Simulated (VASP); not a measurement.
Write the native input for VASP 6.6.1 that does the following.

```yaml
Task: single point
Functional: r2SCAN
Potentials_or_basis: VASP PAW PBE potentials, release 64 (Li_sv, Nb_sv, O)
Cutoff: 520 eV
k_mesh: 6 × 6 × 6
Occupations: gaussian, width 0.02 eV
Spin: no spin polarisation
Dipole_correction: no
Further_INCAR_settings: ALGO = Normal; EDIFF = 1e-06; NBANDS = 48
```

Crystal: Li7NbO6.

```
Li Nb O
1.0
     2.80517    1.61956    4.92475
    -2.80517    1.61956    4.92475
     0.00000   -3.23913    4.92475
Li Nb O
7 1 6
Direct
  0.49926 0.72545 0.11882
  0.23132 0.93138 0.49117
  0.93138 0.49117 0.23132
  0.65003 0.65003 0.65003
  0.11882 0.49926 0.72545
  0.72545 0.11882 0.49926
  0.49117 0.23132 0.93138
  0.00169 0.00169 0.00169
  0.64466 0.88278 0.23000
  0.07197 0.79998 0.37241
  0.79998 0.37241 0.07197
  0.23000 0.64466 0.88278
  0.88278 0.23000 0.64466
  0.37241 0.07197 0.79998
```

These files were run (other wordings do the same):

POSCAR

```
Li7NbO6
1.0
    2.8051687724      1.6195649459      4.9247496334
   -2.8051687724      1.6195649459      4.9247496334
    0.0000000000     -3.2391298917      4.9247496334
Li Nb O
7 1 6
Direct
    0.4992556631      0.7254500873      0.1188249595
    0.2313155464      0.9313759630      0.4911745404
    0.9313759630      0.4911745404      0.2313155464
    0.6500342017      0.6500342017      0.6500342017
    0.1188249595      0.4992556631      0.7254500873
    0.7254500873      0.1188249595      0.4992556631
    0.4911745404      0.2313155464      0.9313759630
    0.0016888304      0.0016888304      0.0016888304
    0.6446589938      0.8827753163      0.2299964718
    0.0719712871      0.7999820054      0.3724141337
    0.7999820054      0.3724141337      0.0719712871
    0.2299964718      0.6446589938      0.8827753163
    0.8827753163      0.2299964718      0.6446589938
    0.3724141337      0.0719712871      0.7999820054
```

INCAR.step1

```
PREC = Accurate
ENCUT = 520
ISMEAR = 0
SIGMA = 0.02
LREAL = F
LASPH = T
NELM = 80
NBANDS = 48
GGA = PE
ALGO = Normal
EDIFF = 1E-4
LWAVE = T
LCHARG = F
```

INCAR.step2

```
PREC = Accurate
ENCUT = 520
EDIFF = 1E-6
ISMEAR = 0
SIGMA = 0.02
LREAL = F
LASPH = T
NELM = 80
ALGO = Normal
ISIF = 2
LWAVE = F
LCHARG = F
METAGGA = R2SCAN
LMIXTAU = T
NBANDS = 48
ISTART = 1
```

KPOINTS

```
regular mesh
0
Gamma
  6 6 6
```

Potentials or basis: VASP PAW PBE potentials, release 64 (Li_sv, Nb_sv, O).

Command:

```console
$ cat potpaw_PBE.64/Li_sv/POTCAR potpaw_PBE.64/Nb_sv/POTCAR potpaw_PBE.64/O/POTCAR > POTCAR
$ cp INCAR.step1 INCAR
$ mpirun -np 1 vasp_std > vasp.out
$ cp INCAR.step2 INCAR
$ mpirun -np 1 vasp_std > vasp.out
```

It gave:

The largest force is 0.034 eV/Å and the band gap on the k mesh is 4.21 eV (least direct gap 4.40 eV).

Caveat: the PAW data sets were made with another functional, which shifts forces and pressure a little.

Run time: 27 min on 1 thread of Intel(R) Xeon(R) Platinum 8488C (Sapphire Rapids), on a shared host, peak memory 0.49 GiB.
